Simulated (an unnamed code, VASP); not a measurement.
**Ir in VASP and in the unnamed code**

Contents of INCAR:

```
SYSTEM = Ir
  PREC = Accurate
  ENCUT = 420
  EDIFF = 1E-6
  ISMEAR = -1
  SIGMA = 0.08
  LREAL = .False.
  LASPH = .True.
  NELM = 120
  ALGO = Normal
  ISIF = 2
  LWAVE = .False.
  LCHARG = .False.
  LDIPOL = .True.
  IDIPOL = 3
  DIPOL = 0.5 0.5 0.500
  NBANDS = 50
  GGA_COMPAT = .False.
  NELMDL = -8
```

Contents of KPOINTS:

```
regular mesh
0
Gamma
  15 15 1
  0 0 0
```

File POSCAR:

```
Ir
1.0
    2.6954010160      0.0000000000      0.0000000000
   -1.3477005080      2.3342857532      0.0000000000
    0.0000000000      0.0000000000     24.8031000000
Ir
5
Direct
    0.8333333330      0.1666666670      0.3225394639
    0.1666666670      0.8333333330      0.4112697317
    0.5000000000      0.5000000000      0.5000000000
    0.8333333330      0.1666666670      0.5887302683
    0.1666666670      0.8333333330      0.6774605361
```

Input for the unnamed code:

```yaml
crystal:
  lattice:
    - [2.695401016, 0.0, 0.0]
    - [-1.347700508, 2.3342857532, 0.0]
    - [0.0, 0.0, 24.8031]
  atoms:
    - { symbol: Ir, position: [0.833333333, 0.166666667, 0.3225394639] }
    - { symbol: Ir, position: [0.166666667, 0.833333333, 0.4112697317] }
    - { symbol: Ir, position: [0.5, 0.5, 0.5] }
    - { symbol: Ir, position: [0.833333333, 0.166666667, 0.5887302683] }
    - { symbol: Ir, position: [0.166666667, 0.833333333, 0.6774605361] }
kpoints:
  mp_grid: { grid: [15, 15, 1] }
scf:
  occupations: { method: fermi_dirac, width: 0.08 }
hamiltonian:
  xc: lda
  pseudopotentials: { kind: paw }
output:
  forces: true
  stress: true
  eigenvalues: true
  populations: true
efield:
  axis: 3
  amplitude: 0
  dipole_correction: true
```

Alike in both runs: task single point; functional LDA; k mesh 15 × 15 × 1; occupations fermi-dirac, width 0.08 eV; no spin polarisation.

```csv
,VASP,unnamed code
version,VASP 6.6.1,unnamed code
potentials or method,"VASP PAW LDA potentials, release 64 (Ir_sv_GW)","PAW with the unnamed code's default frozen-core files, scalar-relativistic"
plane-wave cutoff (eV),420,420
valence electrons in the cell,85,85
```

The unnamed code gave:

- rms of the force components (eV/Å): 0.241

Question: Estimate VASP's values.

Answer: rms of the force components (eV/Å): 0.222.

LDA's correlation is that of Perdew and Zunger in VASP and of Perdew and Wang (1992) in the unnamed code. Atom by atom the forces differ by 0.025 eV/Å (rms over components).

Neither program's run includes spin-orbit coupling.

Time and hardware:

|  | VASP | unnamed code |
| --- | --- | --- |
| wall time | not given | 5.6 s |
| run on | 1 core | 2 threads |
| processor | Intel Xeon Platinum 8259CL (Skylake/Cascade Lake) | Intel Xeon 6975P-C (Granite Rapids) |
| launch command | `mpirun -np 1 vasp_std > vasp.out` | `dft run input.yaml --threads 2 --pin off --max-ram 4096MiB --backend cpu --events-out ev --progress --plain --runs-dir out` |

Each time is that of a single run on a host shared with other jobs, which can slow it. A time includes anything else that the run computed. The unnamed code was a development build.
